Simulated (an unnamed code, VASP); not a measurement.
One calculation of KMn4As3, two programs

Contents of INCAR:

```
PREC = Accurate
ENCUT = 520
EDIFF = 1E-6
ISMEAR = -1
SIGMA = 0.1
LREAL = F
LASPH = T
NELM = 100
ALGO = Normal
ISIF = 2
LWAVE = F
LCHARG = T
GGA = RP
LELF = T
LVHAR = T
NBANDS = 48
```

The input KPOINTS:

```
Automatic mesh
0
Gamma
  5 5 5
```

POSCAR

```
KMn4As3
1.0
    4.0313950000      0.0000000000      0.0000000000
   -2.0156980000      3.4912950000      0.0000000000
   -2.0156980000      1.1637650000     10.9213370000
K Mn As
1 4 3
Direct
    0.5000000000      0.5000000000      0.5000000000
    0.0902700000      0.9097300000      0.2708100000
    0.9097300000      0.0902700000      0.7291900000
    0.3017700000      0.6982300000      0.9053100000
    0.6982300000      0.3017700000      0.0946900000
    0.2290400000      0.7709600000      0.6871200000
    0.7709600000      0.2290400000      0.3128800000
    0.0000000000      0.0000000000      0.0000000000
```

Input for the unnamed code:

```yaml
crystal:
  lattice:
    - [4.031395, 0.0, 0.0]
    - [-2.015698, 3.491295, 0.0]
    - [-2.015698, 1.163765, 10.921337]
  atoms:
    - { symbol: K, position: [0.5, 0.5, 0.5] }
    - { symbol: Mn, position: [0.09027, 0.90973, 0.27081] }
    - { symbol: Mn, position: [0.90973, 0.09027, 0.72919] }
    - { symbol: Mn, position: [0.30177, 0.69823, 0.90531] }
    - { symbol: Mn, position: [0.69823, 0.30177, 0.09469] }
    - { symbol: As, position: [0.22904, 0.77096, 0.68712] }
    - { symbol: As, position: [0.77096, 0.22904, 0.31288] }
    - { symbol: As, position: [0.0, 0.0, 0.0] }
  symmetry: { tolerance: 0.0003 }
kpoints:
  mp_grid: { grid: [5, 5, 5], shift: [0, 0, 0] }
magnetization:
  spin_polarized: false
scf:
  occupations: { method: fermi_dirac }
  mixing: { preconditioner: resta }
  n_extra_bands: 8
hamiltonian:
  pseudopotentials: { kind: paw }
  xc: rpbe
basis:
  ecutwfc: 500
output:
  forces: true
  stress: true
  eigenvalues: true
```

Alike in both runs: task single point; functional RPBE; k mesh 5 × 5 × 5; no spin polarisation.

```csv
,VASP,unnamed code
version,VASP 6.6.1,unnamed code
potentials or method,"VASP PAW PBE potentials, release 64 (K_sv, Mn_pv, As)",PAW plane waves
plane-wave cutoff (eV),520,500
occupations,"fermi-dirac, width 0.1 eV",fermi-dirac
valence electrons in the cell,76,114
```

The unnamed code gave:

* gap on the k mesh at the Fermi level (eV): none
* pressure (GPa): -5.6
* traceless stress, the component that is largest in VASP (GPa): 1.95
* rms of the force components (eV/Å): 0.721

**Question.** Estimate VASP's values.

**Answer.** gap on the k mesh at the Fermi level (eV): none; pressure (GPa): -5.4; traceless stress, the component that is largest in VASP (GPa): 1.92; rms of the force components (eV/Å): 0.721.

VASP's potentials were made for PBE, not for RPBE. Atom by atom the forces differ by 0.003 eV/Å (rms over components). A gap of «none» marks a metal or a gap that the smearing closes. VASP's potentials hold 76 valence electrons a cell and the unnamed code's 114, so a difference there can come from the potentials and not from the codes. The unnamed code's warnings: structure snapped to symmetry.

The k mesh is coarse, so the values compare programs but aren't converged.

Run times:

- unnamed code: 11 s of wall time on 1 thread of an Intel Xeon 6975P-C (Granite Rapids), started by `dft run input.yaml --threads 1 --pin off --max-ram 2560MiB --backend cpu --events-out ev --progress --plain --runs-dir out`.

Each run was timed once on a shared host, so it is rough. A time includes anything else that the run computed. The unnamed code was a development build.
